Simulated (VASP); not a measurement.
# CoO (Pm-3m) in VASP: a series of runs, part 2 of 2

VASP 6.6.1.

## 3. Single point, PBE+U

This run uses another cell than the first one, of 9.80 Å³/atom.

INCAR reads:

```
SYSTEM = CoO
ALGO     = Normal         ! electronic algorithm
EDIFF    = 1E-6           ! SCF threshold, eV
ENCUT    = 600            ! plane-wave cutoff, eV
GGA      = PE             ! functional
GGA_COMPAT= .False.      
ISIF     = 2              ! what is computed and relaxed
ISMEAR   = 0              ! smearing method
LASPH    = .True.         ! aspherical terms in the spheres
LCHARG   = .False.        ! write CHGCAR
LDAU     = .True.         ! DFT+U
LDAUJ    = 0 0          
LDAUL    = 2 -1           ! shell
LDAUPRINT= 1            
LDAUTYPE = 2            
LDAUU    = 3.32 0         ! U, eV
LMAXMIX  = 4              ! l up to which the mixer works
LREAL    = .False.        ! projectors in reciprocal space
LWAVE    = .False.        ! write WAVECAR
NBANDS   = 14             ! bands
NELM     = 200            ! most SCF steps
PREC     = Accurate       ! precision mode
SIGMA    = 0.02           ! smearing width, eV
```

KPOINTS reads:

```
k-points
0
Gamma
  10 10 10
  0 0 0
```

POSCAR reads:

```
CoO
1.0
    2.6962717881      0.0000000000      0.0000000000
    0.0000000000      2.6962717881      0.0000000000
    0.0000000000      0.0000000000      2.6962717881
Co O
1 1
Direct
    0.0000000000      0.0000000000      0.0000000000
    0.5000000000      0.5000000000      0.5000000000
```

Potentials or basis: VASP PAW PBE potentials, release 64 (Co, O).

The run is started by

```
cat potpaw_PBE.64/Co/POTCAR potpaw_PBE.64/O/POTCAR > POTCAR
mpirun -np 1 vasp_std > vasp.out
```

OUTCAR:

```text
SYSTEM = CoO
   EDIFF = 1E-6
   ENCUT = 600
   GGA = PE
   ISIF = 2
   ISMEAR = 0
   LASPH = .True.
   LREAL = .False.
   NELM = 200
   PREC = Accurate

 ion  position               nearest neighbor table
   1  0.000  0.000  0.000-   2 2.34   2 2.34   2 2.34   2 2.34   2 2.34   2 2.34   2 2.34   2 2.34

   2  0.500  0.500  0.500-   1 2.34   1 2.34   1 2.34   1 2.34   1 2.34   1 2.34   1 2.34   1 2.34

  LATTYP: Found a simple cubic cell.
 ALAT       =     2.6962717881

  Lattice vectors:

 A1 = (   2.6962717881,   0.0000000000,   0.0000000000)
 A2 = (   0.0000000000,   2.6962717881,   0.0000000000)
 A3 = (   0.0000000000,   0.0000000000,   2.6962717881)

Analysis of symmetry for initial positions (statically):
=====================================================================
 Subroutine PRICEL returns:
 Original cell was already a primitive cell.

 Routine SETGRP: Setting up the symmetry group for a
 simple cubic supercell.

 Subroutine GETGRP returns: Found 48 space group operations
 (whereof 48 operations were pure point group operations)
 out of a pool of 48 trial point group operations.

The static configuration has the point symmetry O_h .

Analysis of symmetry for dynamics (positions and initial velocities):
=====================================================================
 Subroutine PRICEL returns:
 Original cell was already a primitive cell.

 Routine SETGRP: Setting up the symmetry group for a
 simple cubic supercell.

 Subroutine GETGRP returns: Found 48 space group operations
 (whereof 48 operations were pure point group operations)
 out of a pool of 48 trial point group operations.

The dynamic configuration has the point symmetry O_h .

 Subroutine INISYM returns: Found 48 space group operations
 (whereof 48 operations are pure point group operations),
 and found     1 'primitive' translations

----------------------------------------------------------------------------------------

                                     Primitive cell

  volume of cell :      19.6016

  direct lattice vectors                    reciprocal lattice vectors
     2.696271788  0.000000000  0.000000000     0.370882492  0.000000000  0.000000000
     0.000000000  2.696271788  0.000000000     0.000000000  0.370882492  0.000000000
     0.000000000  0.000000000  2.696271788     0.000000000  0.000000000  0.370882492

  length of vectors
     2.696271788  2.696271788  2.696271788     0.370882492  0.370882492  0.370882492

  position of ions in fractional coordinates (direct lattice)
     0.000000000  0.000000000  0.000000000
     0.500000000  0.500000000  0.500000000

  ion indices of the primitive-cell ions
   primitive index   ion index
                 1           1
                 2           2

----------------------------------------------------------------------------------------

 KPOINTS: k-points

Automatic generation of k-mesh.
 Grid dimensions read from file:
 generate k-points for:   10   10   10
[... 88 lines left out ...]
   LORBIT       =      0    0 simple, 1 ext, 2 COOP (PROOUT), +10 PAW based schemes
 LDA+U is selected, type is set to LDAUTYPE =  2
   angular momentum for each species LDAUL =     2   -1
   U (eV)           for each species LDAUU =   3.3  0.0
   J (eV)           for each species LDAUJ =   0.0  0.0
   GGA     = PE    functional components
   LHFCALC =     F    Hartree Fock is set to
   AEXX    =    0.0000 exact exchange contribution
   IVDW    =     0    specifies the selected vdW correction
   LEPSILON=     F    determine dielectric tensor
   LRPA    =     F    only Hartree local field effects (RPA)
 non-spin polarized calculation
 Gauss-broadening in eV      SIGMA  =   0.02
  energy-cutoff  :      600.00
  volume of cell :       19.60
 maximum number of plane-waves:       672
 NGX is ok and might be reduce to    24

atom =   1  type =  1  l = 2

 onsite density matrix

spin component  1

  0.6058  0.0000  0.0000  0.0000  0.0000
  0.0000  0.6058 -0.0000  0.0000  0.0000
  0.0000 -0.0000  0.9327  0.0000 -0.0000
  0.0000  0.0000  0.0000  0.6058  0.0000
  0.0000  0.0000 -0.0000  0.0000  0.9327

spin component  2

  0.6058  0.0000  0.0000  0.0000  0.0000
  0.0000  0.6058 -0.0000  0.0000  0.0000
  0.0000 -0.0000  0.9327  0.0000 -0.0000
  0.0000  0.0000  0.0000  0.6058  0.0000
  0.0000  0.0000 -0.0000  0.0000  0.9327

 occupancies and eigenvectors

  o =  0.6058  v =  0.0000 -0.3987  0.0000  0.9171  0.0000  0.0000  0.0000  0.0000  0.0000  0.0000      0.0000  0.0000  0.0000  0.0000  0.0000  0.0000  0.0000  0.0000  0.0000  0.0000
  o =  0.6058  v =  0.0000  0.0000  0.0000  0.0000  0.0000  0.0000 -0.3987  0.0000  0.9171  0.0000      0.0000  0.0000  0.0000  0.0000  0.0000  0.0000  0.0000  0.0000  0.0000  0.0000
  o =  0.6058  v =  1.0000  0.0000  0.0000  0.0000  0.0000  0.0000  0.0000  0.0000  0.0000  0.0000      0.0000  0.0000  0.0000  0.0000  0.0000  0.0000  0.0000  0.0000  0.0000  0.0000
  o =  0.6058  v =  0.0000  0.0000  0.0000  0.0000  0.0000  1.0000  0.0000  0.0000  0.0000  0.0000      0.0000  0.0000  0.0000  0.0000  0.0000  0.0000  0.0000  0.0000  0.0000  0.0000
  o =  0.6058  v =  0.0000  0.9171  0.0000  0.3987 -0.0000  0.0000  0.0000  0.0000  0.0000  0.0000      0.0000  0.0000  0.0000  0.0000  0.0000  0.0000  0.0000  0.0000  0.0000  0.0000
  o =  0.6058  v =  0.0000  0.0000  0.0000  0.0000  0.0000  0.0000  0.9171  0.0000  0.3987 -0.0000      0.0000  0.0000  0.0000  0.0000  0.0000  0.0000  0.0000  0.0000  0.0000  0.0000
  o =  0.9327  v =  0.0000  0.0000  0.0000  0.0000  0.0000  0.0000  0.0000 -0.9999 -0.0000 -0.0133      0.0000  0.0000  0.0000  0.0000  0.0000  0.0000  0.0000  0.0000  0.0000  0.0000
  o =  0.9327  v =  0.0000  0.0000 -0.9999 -0.0000 -0.0133  0.0000  0.0000  0.0000  0.0000  0.0000      0.0000  0.0000  0.0000  0.0000  0.0000  0.0000  0.0000  0.0000  0.0000  0.0000
  o =  0.9327  v =  0.0000  0.0000  0.0000  0.0000  0.0000  0.0000  0.0000 -0.0133 -0.0000  0.9999      0.0000  0.0000  0.0000  0.0000  0.0000  0.0000  0.0000  0.0000  0.0000  0.0000
  o =  0.9327  v =  0.0000  0.0000 -0.0133 -0.0000  0.9999  0.0000  0.0000  0.0000  0.0000  0.0000      0.0000  0.0000  0.0000  0.0000  0.0000  0.0000  0.0000  0.0000  0.0000  0.0000

 number of electron      14.9999995 magnetization

 Free energy of the ion-electron system (eV)
  ---------------------------------------------------
  ext. energy  EPLUGINS =         0.00000000
  ---------------------------------------------------
  free energy    TOTEN  =        -8.56230423 eV

  energy without entropy =       -8.56189046  energy(sigma->0) =       -8.56209735

 E-fermi :   6.9168     XC(G=0): -12.4588

 val. band max:        6.9053719341   @ k =   0.3000   0.0000   0.0000
 cond. band min:       6.9244608301   @ k =   0.4000   0.0000   0.0000
 fundamental gap:      0.0190888960
 Fermi energy:         6.9168487875

 k-point     1 :       0.0000    0.0000    0.0000
  band No.  band energies     occupation
      1     -12.5232      2.00000
      2       3.8245      2.00000
      3       3.8245      2.00000
      4       4.4937      2.00000
      5       4.4937      2.00000
      6       4.4937      2.00000
      7       6.8557      1.99998
      8       6.8557      1.99998
      9       6.8557      1.99998
     10       7.8226      0.00000
     11      21.9932      0.00000
     12      21.9932      0.00000
     13      26.3756      0.00000
     14      26.3756      0.00000
[... 377 lines left out ...]
      1     -11.7890      2.00000
      2       0.9033      2.00000
      3       3.4502      2.00000
      4       3.7183      2.00000
      5       4.4232      2.00000
      6       5.6386      2.00000
      7       6.7028      2.00000
      8       7.1156      0.00000
      9       7.5344      0.00000
     10      11.5988      0.00000
     11      18.0437      0.00000
     12      21.7890      0.00000
     13      24.6428      0.00000
     14      25.4753      0.00000

 [... further k-points ...]
[... 5 lines left out ...]
  --------------------------------------------------------------------------------------
  -------------------------------------------------------------------------------------
  Total       -3.2205456     -3.2205456     -3.2205456      0.0000000      0.0000000      0.0000000
  in kB     -263.2382716   -263.2382716   -263.2382716      0.0000000      0.0000000      0.0000000
  external PRESSURE =    -263.2382716 kB  Pullay stress =       0.0000000 kB

 VOLUME and BASIS-vectors are now :
 -----------------------------------------------------------------------------
  energy-cutoff  :      600.00
  volume of cell :       19.60
      direct lattice vectors                 reciprocal lattice vectors
     2.696271788  0.000000000  0.000000000     0.370882492  0.000000000  0.000000000
     0.000000000  2.696271788  0.000000000     0.000000000  0.370882492  0.000000000
     0.000000000  0.000000000  2.696271788     0.000000000  0.000000000  0.370882492

 POSITION                                       TOTAL-FORCE (eV/Angst)
 -----------------------------------------------------------------------------------
      0.00000      0.00000      0.00000         0.000000      0.000000      0.000000
      1.34814      1.34814      1.34814         0.000000      0.000000      0.000000
 -----------------------------------------------------------------------------------
    total drift:                                0.000000      0.000000     -0.000000

  FREE ENERGIE OF THE ION-ELECTRON SYSTEM (eV)
  ---------------------------------------------------
  free  energy   TOTEN  =        -8.5623042328 eV

  energy  without entropy=       -8.5618904646  energy(sigma->0) =       -8.56209735
```

It took 14 s on 1 thread of Intel Xeon (Emerald Rapids), shared host; peak memory 0.15 GiB.

What came out:

- Free energy: -8.5623 eV
- Pressure: -26.3 GPa
- Band gap on the k mesh: zero (an odd number of electrons rules out a gap without spin polarisation)

Eigenvalues of the final occupation matrices:
| site | spin | trace | eigenvalues |
| --- | --- | --- | --- |
| site 1 d | 1 | 3.68 | 0.61 0.61 0.61 0.93 0.93 |
| site 1 d | 2 | 3.68 | 0.61 0.61 0.61 0.93 0.93 |

Caveat: the cell stands under tension; an odd number of electrons without spin polarisation forces a metal; a magnetic or distorted state may lie lower; the run has no spin polarisation; U without spin polarisation on a metal has little footing. Spin polarisation is off, so any magnetic state and its effect on volume and gap are missing.

## 4. Single point, PBE+U

This run uses another cell than the first one, of 9.05 Å³/atom.

INCAR reads:

```
PREC = Accurate
ENCUT = 600
EDIFF = 1E-6
ISMEAR = 0
SIGMA = 0.02
LREAL = F
LASPH = T
NELM = 200
ALGO = Normal
ISIF = 2
LWAVE = F
LCHARG = T
LMAXMIX = 4
LDAU = T
LDAUTYPE = 2
LDAUL = 2 -1
LDAUU = 3.32 0
LDAUJ = 0 0
LDAUPRINT = 1
GGA = PE
LELF = T
LVHAR = T
NBANDS = 14
GGA_COMPAT = F
```

KPOINTS reads:

```
regular mesh
0
Gamma
  10 10 10
```

POSCAR reads:

```
CoO
1.0
    2.6252840429      0.0000000000      0.0000000000
    0.0000000000      2.6252840429      0.0000000000
    0.0000000000      0.0000000000      2.6252840429
Co O
1 1
Direct
    0.0000000000      0.0000000000      0.0000000000
    0.5000000000      0.5000000000      0.5000000000
```

The run is started by

```
cat potpaw_PBE.64/Co/POTCAR potpaw_PBE.64/O/POTCAR > POTCAR
mpirun -np 1 vasp_std > vasp.out
```

It took 16 s on 1 thread of Intel Xeon 8481C, shared host; peak memory 0.15 GiB.

It converged, with:

```yaml
Free_energy: -8.7674 eV
Pressure: -17.2 GPa
Band_gap_on_the_k_mesh: zero (an odd number of electrons rules out a gap without spin polarisation)
```

Levels at points of the mesh, in eV from the Fermi level:
```csv
k point,band 4,band 5,band 6,band 7,band 8,band 9,band 10,band 11
"(0.00, 0.00, 0.00)",-2.70,-2.70,-2.70,-0.08,-0.08,-0.08,1.37,15.50
"(0.50, 0.00, 0.00)",-3.52,-3.02,-0.62,0.01,1.02,1.02,6.77,8.55
"(0.50, 0.50, 0.00)",-2.89,-1.86,-0.96,-0.73,-0.73,-0.46,6.64,11.65
"(0.50, 0.50, 0.50)",-6.47,-0.42,-0.42,1.33,1.33,1.33,7.59,7.59
```

Eigenvalues of the final occupation matrices:
```
    site  spin  trace               eigenvalues
site 1 d     1   3.71  0.61 0.61 0.61 0.93 0.93
site 1 d     2   3.71  0.61 0.61 0.61 0.93 0.93
```

Caveat: the cell stands under tension; an odd number of electrons without spin polarisation forces a metal; a magnetic or distorted state may lie lower; the run has no spin polarisation; U without spin polarisation on a metal has little footing.

## 5. Single point, PBE+U

This run uses another cell than the first one, of 7.54 Å³/atom.

INCAR reads:

```
PREC = Accurate ; ENCUT = 600
EDIFF = 1E-6 ; ISMEAR = 0
SIGMA = 0.02 ; LREAL = F
LASPH = T ; NELM = 200
ALGO = Normal ; ISIF = 2
LWAVE = F ; LCHARG = F
LMAXMIX = 4 ; LDAU = T
LDAUTYPE = 2 ; LDAUL = 2 -1
LDAUU = 3.32 0 ; LDAUJ = 0 0
LDAUPRINT = 1 ; GGA = PE
NBANDS = 14 ; GGA_COMPAT = F
```

KPOINTS reads:

```
Automatic mesh
0
Gamma
  10 10 10
```

POSCAR reads:

```
CoO
1.0
    2.4704868704      0.0000000000      0.0000000000
    0.0000000000      2.4704868704      0.0000000000
    0.0000000000      0.0000000000      2.4704868704
Co O
1 1
Direct
    0.0000000000      0.0000000000      0.0000000000
    0.5000000000      0.5000000000      0.5000000000
```

The run is started by

```
cat potpaw_PBE.64/Co/POTCAR potpaw_PBE.64/O/POTCAR > POTCAR
mpirun -np 1 vasp_std > vasp.out
```

Run time: 18 s. Hardware: 1 thread of Intel Xeon 8481C, shared host; peak memory 0.14 GiB.

Results (log left out):

* Free energy: -8.7641 eV
* Pressure: 23.5 GPa
* Band gap on the k mesh: zero (an odd number of electrons rules out a gap without spin polarisation)

Levels at points of the mesh, in eV from the Fermi level:
| k point | band 3 | band 4 | band 5 | band 6 | band 7 | band 8 | band 9 | band 10 | band 11 | band 12 |
| --- | --- | --- | --- | --- | --- | --- | --- | --- | --- | --- |
| (0.00, 0.00, 0.00) | -4.30 | -3.47 | -3.47 | -3.47 | -0.22 | -0.22 | -0.22 | 2.71 | 16.49 | 16.49 |
| (0.50, 0.00, 0.00) | -4.58 | -4.58 | -3.76 | -0.53 | -0.09 | 1.23 | 1.23 | 8.06 | 10.37 | 17.08 |
| (0.50, 0.50, 0.00) | -7.44 | -3.59 | -2.44 | -1.15 | -1.12 | -1.12 | -0.28 | 7.76 | 13.36 | 13.36 |
| (0.50, 0.50, 0.50) | -8.29 | -8.29 | -0.23 | -0.23 | 1.63 | 1.63 | 1.63 | 8.05 | 8.05 | 8.05 |

Eigenvalues of the final occupation matrices:
```csv
site,spin,trace,eigenvalues
site 1 d,1,3.79,0.64 0.64 0.64 0.93 0.93
site 1 d,2,3.79,0.64 0.64 0.64 0.93 0.93
```

Caveat: the cell stands under pressure; an odd number of electrons without spin polarisation forces a metal; a magnetic or distorted state may lie lower; the run has no spin polarisation; U without spin polarisation on a metal has little footing. Spin polarisation is off, so any magnetic state and its effect on volume and gap are missing.

## 6. Single point, PBE+U

This run uses another cell than the first one, of 11.12 Å³/atom.

INCAR reads:

```
SYSTEM = CoO
ALGO = Normal ; EDIFF = 1E-6
ENCUT = 600 ; GGA = PE
GGA_COMPAT = .False. ; ISIF = 2
ISMEAR = 0 ; LASPH = .True.
LCHARG = .False. ; LDAU = .True.
LDAUJ = 0 0 ; LDAUL = 2 -1
LDAUPRINT = 1 ; LDAUTYPE = 2
LDAUU = 3.32 0 ; LMAXMIX = 4
LREAL = .False. ; LWAVE = .False.
NBANDS = 14 ; NELM = 200
PREC = Accurate ; SIGMA = 0.02
```

KPOINTS reads:

```
k-points
0
Gamma
  10 10 10
  0 0 0
```

POSCAR reads:

```
CoO
1.0
    2.8122022859      0.0000000000      0.0000000000
    0.0000000000      2.8122022859      0.0000000000
    0.0000000000      0.0000000000      2.8122022859
Co O
1 1
Direct
    0.0000000000      0.0000000000      0.0000000000
    0.5000000000      0.5000000000      0.5000000000
```

Potentials or basis: VASP PAW PBE potentials, release 64 (Co, O).

The run is started by

```
cat potpaw_PBE.64/Co/POTCAR potpaw_PBE.64/O/POTCAR > POTCAR
mpirun -np 1 vasp_std > vasp.out
```

Wall time 17 s (1 thread of Intel Xeon 8481C, shared host); peak memory 0.15 GiB.

Results (log left out):

| Property | Result |
| --- | --- |
| Free energy | -8.0620 eV |
| Pressure | -33.8 GPa |
| Band gap on the k mesh | zero (an odd number of electrons rules out a gap without spin polarisation) |

Levels at points of the mesh, in eV from the Fermi level:
```tsv
k point	band 5	band 6	band 7	band 8	band 9	band 10
(0.00, 0.00, 0.00)	-2.01	-2.01	-0.03	-0.03	-0.03	0.36
(0.50, 0.00, 0.00)	-2.45	-0.74	0.03	0.79	0.79	5.68
(0.50, 0.50, 0.00)	-1.36	-0.78	-0.67	-0.48	-0.48	5.56
(0.50, 0.50, 0.50)	-0.64	-0.64	1.01	1.01	1.01	7.15
```

Eigenvalues of the final occupation matrices:
```
    site  spin  trace               eigenvalues
site 1 d     1   3.66  0.59 0.59 0.59 0.94 0.94
site 1 d     2   3.66  0.59 0.59 0.59 0.94 0.94
```

Caveat: the cell stands under tension; an odd number of electrons without spin polarisation forces a metal; a magnetic or distorted state may lie lower; the run has no spin polarisation; U without spin polarisation on a metal has little footing. Spin polarisation is off, so any magnetic state and its effect on volume and gap are missing.

## 7. Overview

```csv
cell,gap on the mesh (eV),pressure (GPa)
"a = 2.588 Å, 2 atoms",none,-10.6
"a = 2.696 Å, 2 atoms",none,-26.3
"a = 2.625 Å, 2 atoms",none,-17.2
"a = 2.470 Å, 2 atoms",none,23.5
"a = 2.812 Å, 2 atoms",none,-33.8
```

Alike in all rows: task single point; level PBE+U; potentials or basis VASP PAW PBE potentials, release 64 (Co, O); no spin polarisation; Co d U = 3.32 eV; k mesh 10 × 10 × 10; cutoff (eV) 600; smearing gaussian 0.02 eV.

Caveats: an odd number of electrons without spin polarisation forces a metal; a magnetic or distorted state may lie lower; the run has no spin polarisation; U without spin polarisation on a metal has little footing; the cell stands under tension (at least some runs); the cell stands under pressure (at least some runs).

Total energies depend on the potentials used, so only differences within one code and one set of settings carry meaning.

The gap in the log of VASP goes by the Fermi energy; the results here count the filled bands.